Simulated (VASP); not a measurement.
Zr:

```
Zr
1.0
     3.09216    0.00000    0.00000
     0.00000    3.09216    0.00000
     0.00000    0.00000    3.09216
Zr
1
Direct
  0.00000 0.00000 0.00000
```

This isn't the form of Zr at room conditions, which is hcp.

| Item | Value |
| --- | --- |
| Program | VASP 6.6.1 |
| Task | relaxation of cell and atoms |
| Functional | PBE |
| Potentials or basis | VASP PAW PBE potentials, release 64 (Zr_sv) |
| Cutoff | 500 eV |
| k mesh | 13 × 13 × 13 |
| Occupations | fermi-dirac, width 0.05 eV |
| Spin | no spin polarisation |

At the start: pressure -8.8 GPa; volume 29.57 Å³/atom.

Q: Where does the relaxation end?

A: Over 17 steps the energy falls by 147.7 meV/atom and the volume is 24.91 Å³/atom (-15.7 %); space group Pm-3m (No. 221, to 0.1 Å) before and after.

Step by step:
```
step  energy change (eV)  largest force (eV/Å)  pressure (GPa)  volume (Å³)
   1              0.0000                0.0000           -8.84        29.57
   2             -0.1165                0.0000            5.84        23.12
   3             -0.1477                0.0000            0.07        24.89
   4             -0.1477                0.0000           -0.18        24.98
   5             -0.1477                0.0000           -0.18        24.97
   6             -0.1477                0.0000           -0.16        24.97
   7             -0.1477                0.0000           -0.16        24.97
   8             -0.1477                0.0000           -0.16        24.97
   9             -0.1477                0.0000           -0.16        24.97
  10             -0.1477                0.0000           -0.16        24.97
  11             -0.1477                0.0000           -0.16        24.97
  12             -0.1477                0.0000           -0.15        24.96
  13             -0.1477                0.0000           -0.14        24.96
  14             -0.1477                0.0000           -0.11        24.95
  15             -0.1477                0.0000           -0.05        24.93
  16             -0.1477                0.0000            0.07        24.89
  17             -0.1477                0.0000            0.00        24.91
```

Final structure:
```cif
data_structure
_symmetry_space_group_name_H-M 'P 1'
_symmetry_Int_Tables_number 1
_cell_length_a 2.9206
_cell_length_b 2.9206
_cell_length_c 2.9206
_cell_angle_alpha 90.000
_cell_angle_beta 90.000
_cell_angle_gamma 90.000
_cell_volume 24.91
loop_
_atom_site_label
_atom_site_type_symbol
_atom_site_fract_x
_atom_site_fract_y
_atom_site_fract_z
_atom_site_occupancy
Zr1 Zr 0.00000 0.00000 0.00000 1
```

Caveat: the volume moved by over 15 % at a fixed basis, so the end points are rough.

Timing: the PBE cell relaxation behind this took 92 s (wall time) on one MPI rank of Intel Xeon 8481C. The command was `mpirun -np 1 vasp_std > vasp.out`. The host was shared with other jobs.
